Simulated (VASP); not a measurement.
# AlRu (P1) in VASP: relaxation of cell and atoms with PBEsol

Aim: the relaxation of cell and atoms of AlRu with PBEsol.

All numbers are computed with VASP 6.6.1; they aren't measurements. Logs are shortened: lines on timing, memory, paths and dates and some standing lists are left out, and cuts for length are marked.

## 1. The cell of the first run

The typed cell holds 4 atoms: a = 4.209 Å, b = 4.209 Å, c = 4.209 Å, α = 60.00°, β = 60.00°, γ = 60.00°.

## 2. Relaxation of cell and atoms, PBEsol

The input, INCAR:

```
SYSTEM = AlRu
PREC = Accurate ; ENCUT = 500
EDIFF = 1E-7 ; ISMEAR = 0
SIGMA = 0.15 ; LREAL = .FALSE.
LASPH = .TRUE. ; NELM = 120
ALGO = Normal ; ISIF = 3
LWAVE = .FALSE. ; LCHARG = .FALSE.
GGA = PS ; IBRION = 2
NSW = 100 ; EDIFFG = -0.01
GGA_COMPAT = .FALSE. ; NELMIN = 4
```

The input, KPOINTS:

```
regular mesh
0
G
  10 10 10
  0 0 0
```

The input, POSCAR:

```
AlRu
1.0
   -2.9764078229      0.0000000000     -2.9764078229
    0.0000000000     -2.9764078229     -2.9764078229
   -2.9764078229     -2.9764078229      0.0000000000
Al Ru
2 2
Direct
    0.0238014736      0.0512216548     -0.0221732343
    0.4684430936      0.4666322074      0.4215254013
    0.3013493919      0.2591826572      0.3288204261
    0.7064060409      0.7229634806      0.7718274069
```

Potentials or basis: VASP PAW PBE potentials, release 64 (Al, Ru_pv).

Started as:

```
> cat potpaw_PBE.64/Al/POTCAR potpaw_PBE.64/Ru_pv/POTCAR > POTCAR
> mpirun -np 1 vasp_std > vasp.out
```

OUTCAR:

```text
SYSTEM = AlRu
   PREC = Accurate
   ENCUT = 500
   EDIFF = 1E-7
   ISMEAR = 0
   LREAL = .FALSE.
   LASPH = .TRUE.
   NELM = 120
   ISIF = 3
   GGA = PS
   IBRION = 2
   NSW = 100
   EDIFFG = -0.01
   NELMIN = 4

 ion  position               nearest neighbor table
   1  0.024  0.051  0.978-   3 2.24   4 2.34   4 2.38   3 2.52   2 2.61   2 2.62   2 2.71   3 2.75
                             4 2.76   3 2.89   4 2.94   2 3.36
   2  0.468  0.467  0.422-   3 1.62   4 2.24   4 2.59   1 2.61   1 2.62   4 2.65   1 2.71   3 2.90
                             4 2.91   3 3.02   3 3.23   1 3.36
   3  0.301  0.259  0.329-   2 1.62   1 2.24   1 2.52   4 2.57   4 2.64   1 2.75   4 2.76   1 2.89
                             2 2.90   2 3.02   2 3.23   4 3.31
   4  0.706  0.723  0.772-   2 2.24   1 2.34   1 2.38   3 2.57   2 2.59   3 2.64   2 2.65   1 2.76
                             3 2.76   2 2.91   1 2.94   3 3.31

 -----------------------------------------------------------------------------
|                                                                             |
|           W    W    AA    RRRRR   N    N  II  N    N   GGGG   !!!           |
|           W    W   A  A   R    R  NN   N  II  NN   N  G    G  !!!           |
|           W    W  A    A  R    R  N N  N  II  N N  N  G       !!!           |
|           W WW W  AAAAAA  RRRRR   N  N N  II  N  N N  G  GGG   !            |
|           WW  WW  A    A  R   R   N   NN  II  N   NN  G    G                |
|           W    W  A    A  R    R  N    N  II  N    N   GGGG   !!!           |
|                                                                             |
|     The distance between some ions is very small. Please check the          |
|     nearest-neighbor list in the OUTCAR file.                               |
|     I HOPE YOU KNOW WHAT YOU ARE DOING!                                     |
|                                                                             |
 -----------------------------------------------------------------------------

  LATTYP: Found a face centered cubic cell.
 ALAT       =     5.9528156458

  Lattice vectors:

 A1 = (  -2.9764078229,   0.0000000000,  -2.9764078229)
 A2 = (   0.0000000000,  -2.9764078229,  -2.9764078229)
 A3 = (  -2.9764078229,  -2.9764078229,   0.0000000000)

Analysis of symmetry for initial positions (statically):
=====================================================================
 Subroutine PRICEL returns:
 Original cell was already a primitive cell.

 Routine SETGRP: Setting up the symmetry group for a
 face centered cubic supercell.

 Subroutine GETGRP returns: Found  1 space group operations
 (whereof  1 operations were pure point group operations)
 out of a pool of 48 trial point group operations.

The static configuration has the point symmetry C_1 .

Analysis of symmetry for dynamics (positions and initial velocities):
=====================================================================
 Subroutine PRICEL returns:
 Original cell was already a primitive cell.

 Routine SETGRP: Setting up the symmetry group for a
 face centered cubic supercell.

 Subroutine GETGRP returns: Found  1 space group operations
 (whereof  1 operations were pure point group operations)
 out of a pool of 48 trial point group operations.

The dynamic configuration has the point symmetry C_1 .

 Subroutine INISYM returns: Found  1 space group operations
 (whereof  1 operations are pure point group operations),
 and found     1 'primitive' translations

----------------------------------------------------------------------------------------

                                     Primitive cell

  volume of cell :      52.7360

  direct lattice vectors                    reciprocal lattice vectors
    -2.976407823  0.000000000 -2.976407823    -0.167987732  0.167987732 -0.167987732
     0.000000000 -2.976407823 -2.976407823     0.167987732 -0.167987732 -0.167987732
    -2.976407823 -2.976407823  0.000000000    -0.167987732 -0.167987732  0.167987732

  length of vectors
     4.209276310  4.209276310  4.209276310     0.290963287  0.290963287  0.290963287

  position of ions in fractional coordinates (direct lattice)
     0.023801474  0.051221655  0.977826766
     0.468443094  0.466632207  0.421525401
     0.301349392  0.259182657  0.328820426
     0.706406041  0.722963481  0.771827407

  ion indices of the primitive-cell ions
   primitive index   ion index
                 1           1
                 2           2
                 3           3
                 4           4

----------------------------------------------------------------------------------------

 KPOINTS: regular mesh

Automatic generation of k-mesh.
 Grid dimensions read from file:
 generate k-points for:   10   10   10

 Generating k-lattice:

  Cartesian coordinates                     Fractional coordinates (reciprocal lattice)
    -0.016798773  0.016798773 -0.016798773     0.100000000  0.000000000  0.000000000
     0.016798773 -0.016798773 -0.016798773     0.000000000  0.100000000  0.000000000
    -0.016798773 -0.016798773  0.016798773     0.000000000  0.000000000  0.100000000

  Length of vectors
     0.029096329  0.029096329  0.029096329

  Shift w.r.t. Gamma in fractional coordinates (k-lattice)
     0.000000000  0.000000000  0.000000000

 Subroutine IBZKPT returns following result:
 ===========================================

 Found    504 irreducible k-points:

 Following reciprocal coordinates:
            Coordinates               Weight
  0.000000  0.000000  0.000000      1.000000
  0.100000  0.000000  0.000000      2.000000
  0.000000  0.100000  0.000000      2.000000
  0.000000  0.000000  0.100000      2.000000
  0.100000  0.100000  0.100000      2.000000
  0.200000  0.000000  0.000000      2.000000
[... 16 lines left out ...]
  0.000000  0.100000  0.100000      2.000000
  0.100000  0.000000  0.100000      2.000000
 [... further k-points ...]
   k-points           NKPTS =    504   k-points in BZ     NKDIM =    504   number of bands    NBANDS=     21
   number of dos      NEDOS =    301   number of ions     NIONS =      4
   total plane-waves  NPLWV =  32768
   dimension x,y,z NGX =    32 NGY =   32 NGZ =   32
   dimension x,y,z NGXF=    64 NGYF=   64 NGZF=   64
   ions per type =               2   2
   NGX,Y,Z   is equivalent  to a cutoff of  12.64, 12.64, 12.64 a.u.
   NGXF,Y,Z  is equivalent  to a cutoff of  25.28, 25.28, 25.28 a.u.
 SYSTEM =  AlRu
   PREC   = accura    normal or accurate (medium, high low for compatibility)
   ISTART =      0    job   : 0-new  1-cont  2-samecut
   ICHARG =      2    charge: 1-file 2-atom 10-const
   ISPIN  =      1    spin polarized calculation?
   LNONCOLLINEAR =      F non collinear calculations
   LSORBIT =      F    spin-orbit coupling
   LASPH  =      T    aspherical Exc in radial PAW
   ENCUT  =  500.0 eV  36.75 Ry    6.06 a.u.   7.67  7.67  7.67*2*pi/ulx,y,z
   NELM   =    120;   NELMIN=  4; NELMDL= -5     # of ELM steps
   EDIFF  = 0.1E-06   stopping-criterion for ELM
   LREAL  =      F    real-space projection
   EDIFFG = -.1E-01   stopping-criterion for IOM
   NSW    =    100    number of steps for IOM
   IBRION =      2    ionic relax: 0-MD 1-quasi-New 2-CG
   NFREE  =      1    steps in history (QN), initial steepest desc. (CG)
   ISIF   =      3    stress and relaxation
   ISYM   =      2    0-nonsym 1-usesym 2-fastsym
   POTIM  = 0.5000    time-step for ionic-motion
   TEBEG  =    0.0;   TEEND  =   0.0 temperature during run
   PSTRESS=    0.0 pullay stress
   NELECT =      34.0000    total number of electrons
   NUPDOWN=      -1.0000    fix difference up-down
   EMIN   =  10.00;   EMAX   =-10.00  energy-range for DOS
   EFERMI =   0.00;   METHOD = LEGACY
   ISMEAR =     0;   SIGMA  =   0.15  broadening in eV -4-tet -1-fermi 0-gaus
   EFERMI_NEDOS =   21; number of points for ismear=-14 and -15
   IALGO  =     38    algorithm
   IMIX   =      4    mixing-type and parameters
     AMIX     =   0.40;   BMIX     =  1.00
     AMIX_MAG =   1.60;   BMIX_MAG =  1.00
  volume/ion in A,a.u.               =      13.18        88.97
  Fermi-wavevector in a.u.,A,eV,Ry     =   1.414269  2.672581 27.213787  2.000157
  Thomas-Fermi vector in A             =   2.535829
   LORBIT       =      0    0 simple, 1 ext, 2 COOP (PROOUT), +10 PAW based schemes
   GGA     = PS    functional components
   LHFCALC =     F    Hartree Fock is set to
   AEXX    =    0.0000 exact exchange contribution
   IVDW    =     0    specifies the selected vdW correction
   LEPSILON=     F    determine dielectric tensor
   LRPA    =     F    only Hartree local field effects (RPA)
 conjugate gradient relaxation of ions
 non-spin polarized calculation
 Gauss-broadening in eV      SIGMA  =   0.15
  energy-cutoff  :      500.00
  volume of cell :       52.74
 maximum number of plane-waves:      1363
   NGX = 15   NGY = 15   NGZ = 15

--------------------------------------- Ionic step        1  -------------------------------------------

 number of electron      34.0000002 magnetization

 Free energy of the ion-electron system (eV)
  ---------------------------------------------------
  ext. energy  EPLUGINS =         0.00000000
  ---------------------------------------------------
  free energy    TOTEN  =       -20.52971670 eV

  energy without entropy =      -20.49726134  energy(sigma->0) =      -20.51348902

------------------------ aborting loop because EDIFF is reached ----------------------------------------

  FORCE on cell =-STRESS in cart. coord.  units (eV):
  Direction    XX          YY          ZZ          XY          YZ          ZX
  --------------------------------------------------------------------------------------
  -------------------------------------------------------------------------------------
  Total       17.7840152     20.6421895     29.6657729     11.2290631     12.7817697     10.2277805
  in kB      540.2976713    627.1321055    901.2783589    341.1511155    388.3240287    310.7310649
  external PRESSURE =     689.5693786 kB  Pullay stress =       0.0000000 kB
[... 1851 lines left out ...]
     20      13.3611      0.00000
     21      14.0122      0.00000

 [... further k-points ...]

[... ionic steps 4 to 19 ...]

--------------------------------------- Ionic step       20  -------------------------------------------

 number of electron      33.9999999 magnetization

------------------------ aborting loop because EDIFF is reached ----------------------------------------
[... 71 lines left out ...]
--------------------------------------- Ionic step       22  -------------------------------------------

 number of electron      33.9999999 magnetization

 Free energy of the ion-electron system (eV)
  ---------------------------------------------------
  ext. energy  EPLUGINS =         0.00000000
  ---------------------------------------------------
  free energy    TOTEN  =       -31.05293551 eV

  energy without entropy =      -31.01554656  energy(sigma->0) =      -31.03424103

 E-fermi :  10.8177     XC(G=0): -12.7632

 val. band max:       10.8099213306   @ k =   0.2000   0.1000   0.2000
 cond. band min:      10.8242531013   @ k =   0.2000  -0.3000  -0.3000
 fundamental gap:      0.0143317707
 Fermi energy:        10.8176944200
[... 607 lines left out ...]
  FREE ENERGIE OF THE ION-ELECTRON SYSTEM (eV)
  ---------------------------------------------------
  free  energy   TOTEN  =       -31.0529355092 eV

  energy  without entropy=      -31.0155465575  energy(sigma->0) =      -31.03424103

 reached required accuracy - stopping structural energy minimisation
```

Run time: 2.1 h. Hardware: 1 thread of Intel Xeon Platinum 8259CL at 2.50GHz (Skylake/Cascade Lake), shared host; peak memory 0.62 GiB.

What came out:

```yaml
Free_energy: -31.0529 eV
Relaxed_volume: 13.19 Å³/atom
Relaxed_cell: a = 4.210 Å, b = 4.210 Å, c = 4.210 Å, α = 60.00°, β = 60.00°, γ = 59.99°
Space_group_after_relaxing_to_0.1_Å: Pm-3m (No. 221)
Energy_gained_by_relaxing: 2630.8 meV/atom
Ionic_steps: 22
Pressure_after_relaxing: 0.0 GPa
Largest_force_after_relaxing: 0.007 eV/Å
Band_gap_on_the_k_mesh: zero (bands 17 and 18 overlap by 2.99 eV)
```

Forces on the atoms (eV/Å):
```
Al  -0.005  0.001  0.005
Al   0.002 -0.001  0.004
Ru  -0.002  0.001 -0.004
Ru   0.005  0.000 -0.005
```

The path:
```tsv
step	energy change (eV)	largest force (eV/Å)	pressure (GPa)	volume (Å³)
1	0.0000	34.3572	68.96	52.74
2	-0.5449	8.2295	-8.50	105.05
3	-2.0990	5.2469	-12.11	98.72
4	-3.0179	3.9284	-14.06	94.17
5	-6.5870	3.3871	-15.35	71.93
6	-8.6049	3.0608	-11.84	61.96
7	-9.3811	2.7257	-5.30	57.26
8	-9.5625	2.4797	1.05	54.97
9	-9.5667	2.4932	3.01	54.44
10	-9.5674	2.4632	2.44	54.59
11	-10.1463	1.1622	-9.68	56.26
12	-10.1737	0.9625	-11.89	56.75
13	-10.3406	1.2238	10.88	50.64
14	-10.4133	0.9190	1.51	52.63
15	-10.5014	0.4635	1.06	52.55
16	-10.5122	0.2749	1.18	52.50
17	-10.5204	0.0884	-1.57	53.14
18	-10.5206	0.1093	-1.24	53.06
19	-10.5227	0.0406	0.59	52.62
20	-10.5231	0.0266	0.05	52.74
21	-10.5232	0.0119	0.01	52.76
22	-10.5232	0.0070	-0.02	52.76
```

Final structure:
```
Al Ru
1.0
    -2.97658   -0.00092   -2.97775
     0.00033   -2.97735   -2.97649
    -2.97662   -2.97707    0.00004
Al Ru
2 2
Direct
  0.99997 0.00013 0.99990
  0.50010 0.49999 0.49997
  0.24993 0.25000 0.25001
  0.75000 0.74989 0.75011
```

Levels at points of the mesh, in eV from the Fermi level:
| k point | band 13 | band 14 | band 15 | band 16 | band 17 | band 18 | band 19 | band 20 | band 21 |
| --- | --- | --- | --- | --- | --- | --- | --- | --- | --- |
| (0.00, 0.00, 0.00) | 0.19 | 0.19 | 0.19 | 1.65 | 1.65 | 2.68 | 4.12 | 4.12 | 4.12 |
| (0.50, 0.00, 0.00) | -1.40 | -1.40 | -1.33 | -1.33 | -1.33 | -1.33 | 5.45 | 5.45 | 5.45 |
| (0.00, 0.50, 0.00) | -1.40 | -1.40 | -1.33 | -1.33 | -1.33 | -1.33 | 5.44 | 5.45 | 5.45 |
| (0.00, 0.00, 0.50) | -1.40 | -1.40 | -1.33 | -1.33 | -1.33 | -1.33 | 5.45 | 5.45 | 5.45 |
| (0.50, 0.50, 0.50) | -1.40 | -1.40 | -1.33 | -1.33 | -1.33 | -1.33 | 5.45 | 5.45 | 5.45 |
| (0.50, 0.50, 0.00) | -1.64 | -1.39 | -1.39 | -1.20 | -1.20 | 0.45 | 1.56 | 2.33 | 5.36 |
| (0.00, 0.50, 0.50) | -1.64 | -1.39 | -1.39 | -1.20 | -1.20 | 0.45 | 1.56 | 2.33 | 5.36 |
| (0.50, 0.00, 0.50) | -1.64 | -1.39 | -1.39 | -1.20 | -1.20 | 0.45 | 1.56 | 2.33 | 5.36 |

Caveat: the PAW data sets were made with another functional, which shifts forces and pressure a little.
